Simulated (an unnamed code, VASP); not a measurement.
AgCl: VASP beside the unnamed code

File INCAR:

```
PREC = Accurate
ENCUT = 520
EDIFF = 1E-7
ISMEAR = 0
SIGMA = 0.01
LREAL = F
LASPH = T
NELM = 80
ALGO = Normal
ISIF = 2
LWAVE = F
LCHARG = F
GGA = PE
NBANDS = 26
```

The input KPOINTS:

```
Automatic mesh
0
Gamma
  6 6 6
```

POSCAR

```
AgCl
1.0
    3.9166762293      0.0000000000      0.1936458535
    0.0000000000      3.9212465900      0.0000000000
   -0.2730111400      0.0000000000      5.5375273384
Ag Cl
2 2
Direct
    0.2500548793      0.2500000000      0.2500031844
    0.7499451207      0.7500000000      0.7499968156
    0.7500376913      0.7500000000      0.2499964649
    0.2499623087      0.2500000000      0.7500035351
```

Input for the unnamed code:

```yaml
crystal:
  lattice:
    - [3.9166762293, 0.0, 0.1936458535]
    - [0.0, 3.92124659, 0.0]
    - [-0.27301114, 0.0, 5.5375273384]
  atoms:
    - { symbol: Ag, position: [0.2500548793, 0.25, 0.2500031844] }
    - { symbol: Ag, position: [0.7499451207, 0.75, 0.7499968156] }
    - { symbol: Cl, position: [0.7500376913, 0.75, 0.2499964649] }
    - { symbol: Cl, position: [0.2499623087, 0.25, 0.7500035351] }
kpoints:
  mp_grid: { grid: [6, 6, 6] }
  band_path:
    path:
      - [0.0, 0.0, 0.0]
      - [0.500013629, 0.499986371, 9.82923e-05]
      - [0.500013629, 0.499986371, 0.5000982874]
      - [0.500013629, 0.0, 0.5000982874]
      - [0.2498825209, 0.0, 1.000049112]
      - [0.750144737, 0.0, 0.0001474628]
      - [0.750144737, 0.2498688988, 0.0001474628]
      - [0.2498825209, 0.2498688988, 1.000049112]
    npoints: 1
hamiltonian:
  xc: pbe
scf:
  occupations: { method: fixed }
  n_extra_bands: 5
output:
  forces: true
  stress: true
  eigenvalues: true
```

Alike in both runs: task single point; functional PBE; k mesh 6 × 6 × 6; no spin polarisation.

|  | VASP | unnamed code |
| --- | --- | --- |
| version | VASP 6.6.1 | unnamed code |
| potentials or method | VASP PAW PBE potentials, release 64 (Ag, Cl) | plane waves, PAW |
| plane-wave cutoff (eV) | 520 | 420 |
| occupations | gaussian, width 0.01 eV | fixed |
| valence electrons in the cell | 36 | 52 |

The unnamed code gave:

```
gap on the k mesh at the Fermi level (eV) : 0.91
pressure (GPa)                            : 1.6
```

Question: Estimate VASP's values.

Answer: gap on the k mesh at the Fermi level (eV): 0.91; pressure (GPa): 1.5.

VASP's potentials hold 36 valence electrons a cell and the unnamed code's 52, so a difference there can come from the potentials and not from the codes.

Time and hardware:

- unnamed code: 5.1 s of wall time on 2 threads of an Arm Neoverse V2, started by `dft run input.yaml --threads 2 --pin off --max-ram 2764MiB --backend cpu --events-out ev --progress --plain --runs-dir out`.

Each run was timed once on a host shared with other jobs, which can slow it. A time includes anything else that the run computed. The unnamed code was a development build.
